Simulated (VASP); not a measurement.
Cr2O3:

```
Cr O
1.0
     2.47850    1.43096    4.53077
    -2.47850    1.43096    4.53077
     0.00000   -2.86193    4.53077
Cr O
4 6
Direct
  0.84748 0.84748 0.84748
  0.65252 0.65252 0.65252
  0.15252 0.15252 0.15252
  0.34748 0.34748 0.34748
  0.05580 0.44420 0.75000
  0.75000 0.05580 0.44420
  0.44420 0.75000 0.05580
  0.94420 0.55580 0.25000
  0.25000 0.94420 0.55580
  0.55580 0.25000 0.94420
```

Base run:

| Quantity | Value |
| --- | --- |
| Program | VASP 6.6.1 |
| Functional | PBE |
| Potentials or basis | VASP PAW PBE potentials, release 64 (Cr_pv, O) |
| Cutoff | 600 eV |
| k mesh | 4 × 4 × 4 |
| Occupations | fermi-dirac, width 0.1 eV |
| Spin | collinear spin, antiferromagnetic start |
| Starting moments | [3.0, -3.0, 3.0, -3.0, 0.0, 0.0, 0.0, 0.0, 0.0, 0.0] μB |
| Hubbard terms | Cr d U = 3.7 eV |

Its results: band gap on the k mesh 3.19 eV (least direct gap 3.25 eV); pressure 14.7 GPa; net moment 0.00 μB per cell; site moments Cr +2.85, -2.85 (each value once); O +0.00 μB; largest force 0.134 eV/Å.

Problem. The run is repeated on the same cell with these changes: spin from collinear spin, antiferromagnetic start to collinear spin, ferromagnetic start; moments at the start from [3.0, -3.0, 3.0, -3.0, 0.0, 0.0, 0.0, 0. to [3.0, 3.0, 3.0, 3.0, 0.0, 0.0, 0.0, 0.0,. What comes out?

Solution. Band gap on the k mesh 2.87 eV (least direct gap 2.94 eV); pressure 15.6 GPa; net moment 12.00 μB per cell; site moments Cr +2.97; O -0.04 μB; largest force 0.586 eV/Å.

Caveats: the cell stands under pressure; the run started ferromagnetic, and an antiferromagnetic order may lie lower in energy (at least some runs).

A k mesh can miss the band edges.

Cost: of two timed runs behind this (PBE+U single point; inputs of 10 atoms), the shorter took 9.4 min of wall time and the longer 9.9 min, on one MPI rank of Intel Xeon 8259CL. Launch command: `mpirun -np 1 vasp_std > vasp.out`. The hosts were shared, so the times are rough.
